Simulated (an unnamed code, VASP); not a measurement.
KI in VASP and in the unnamed code

Contents of INCAR:

```
PREC = Accurate
ENCUT = 400
EDIFF = 1E-8
ISMEAR = -1
SIGMA = 0.01
LREAL = False
LASPH = True
NELM = 120
ALGO = Normal
ISIF = 2
LWAVE = False
LCHARG = False
GGA = PS
LEFG = True
NBANDS = 15
GGA_COMPAT = False
```

The input KPOINTS:

```
regular mesh
0
Gamma
  8 8 8
```

POSCAR

```
KI
1.0
    0.0000000000      3.5950410000      3.5245500000
    3.5950410000      0.0000000000      3.5245500000
    3.5950410000      3.5950410000      0.0000000000
K I
1 1
Direct
    0.0000000000      0.0000000000      0.0000000000
    0.5000000000      0.5000000000      0.5000000000
```

Input for the unnamed code:

```yaml
crystal:
  lattice:
    - [0.0, 3.595041, 3.52455]
    - [3.595041, 0.0, 3.52455]
    - [3.595041, 3.595041, 0.0]
  atoms:
    - { symbol: K, position: [0.0, 0.0, 0.0] }
    - { symbol: I, position: [0.5, 0.5, 0.5] }
kpoints:
  mp_grid: { grid: [8, 8, 8] }
scf:
  occupations: { method: fermi_dirac, width: 0.01 }
hamiltonian:
  xc: pbesol
  pseudopotentials: { kind: all_electron, datasets: crystal }
output:
  forces: true
  stress: true
  eigenvalues: true
  efg: { contact_densities: true }
```

Change from the starting cell: equal xx and yy strain of +2 %, crystal datasets.

Alike in both runs: task electric field gradients; functional PBEsol; k mesh 8 × 8 × 8; occupations fermi-dirac, width 0.01 eV; no spin polarisation.

```csv
,VASP,unnamed code
version,VASP 6.6.1,unnamed code
potentials or method,"VASP PAW PBE potentials, release 64 (K_sv, I), cutoff 400 eV","all-electron PAW with datasets made for the crystal, scalar-relativistic"
```

The unnamed code gave:

| Item | Value |
| --- | --- |
| gap on the k mesh at the Fermi level (eV) | 3.75 |
| pressure (GPa) | -0.6 |
| traceless stress, the component that is largest in VASP (GPa) | 0.26 |
| size of Vzz on the site where it differs most (V/Å²) | 3.2 |

What did VASP give for the same quantities?

gap on the k mesh at the Fermi level (eV): 3.75; pressure (GPa): -0.6; traceless stress, the component that is largest in VASP (GPa): 0.26; size of Vzz on the site where it differs most (V/Å²): 3.4.

VASP's potentials were made for PBE, not for PBEsol. The unnamed code ran all-electron here, and VASP with PAW potentials.

Neither program's run includes spin-orbit coupling.

Time and hardware:

|  | VASP | unnamed code |
| --- | --- | --- |
| wall time | not given | 7.6 s |
| run on | 1 core | 1 thread |
| processor | Intel Xeon 8259CL | Intel Xeon Platinum 8375C (Ice Lake) |
| launch command | `mpirun -np 1 vasp_std > vasp.out` | `dft run input.yaml --threads 1 --pin off --max-ram 3072MiB --backend cpu --events-out ev --progress --plain --runs-dir out` |

Each run was timed once on a shared host, so it is rough. A run may also have computed things that aren't shown. The unnamed code was a development build. These times show the scale of the cost.
